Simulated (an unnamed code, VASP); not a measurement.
**CdSe in VASP and in the unnamed code**

```
CELL_PARAMETERS angstrom
4.31618 0.00000 0.00000
-2.15809 3.73792 0.00000
0.00000 0.00000 7.04325
ATOMIC_POSITIONS crystal
Cd 0.33333 0.66667 0.00465
Cd 0.66667 0.33333 0.50465
Se 0.33333 0.66667 0.38035
Se 0.66667 0.33333 0.88035
```

Alike in both runs: functional r2SCAN; dispersion rVV10; k mesh 9 × 9 × 4; occupations gaussian, width 0.02 eV; no spin polarisation.

The unnamed code relaxed the structure, and its values are those at the end. VASP's run is a single point on that final structure, the one shown.

|  | VASP | unnamed code |
| --- | --- | --- |
| version | VASP 6.6.1 | unnamed code |
| potentials or method | VASP PAW PBE potentials, release 64 (Cd, Se) | scalar-relativistic, plane waves, PAW |
| plane-wave cutoff (eV) | 550 | 500 |
| valence electrons in the cell | 36 | 72 |

```tsv
	VASP	unnamed code	unnamed code less VASP
gap on the k mesh at the Fermi level (eV)	1.08	1.09	+0.010
least direct gap on the mesh (eV)	1.08	1.09	+0.010
pressure (GPa)	0.4	0.0	-0.37
```

VASP's potentials were made for PBE, not for r2SCAN. VASP's potentials hold 36 valence electrons a cell and the unnamed code's 72, so a difference there can come from the potentials and not from the codes.

Cost of the runs:

- unnamed code: 156 s of wall time on 1 thread of an Intel Xeon at 2.7 GHz, started by `dft run input.yaml --threads 1 --pin off --max-ram 3072MiB --backend cpu --events-out ev --progress --plain --runs-dir out`.

Each time is that of a single run on a shared host, so it is rough. The unnamed code's time covers its whole relaxation, of 5 steps. The unnamed code was a development build.
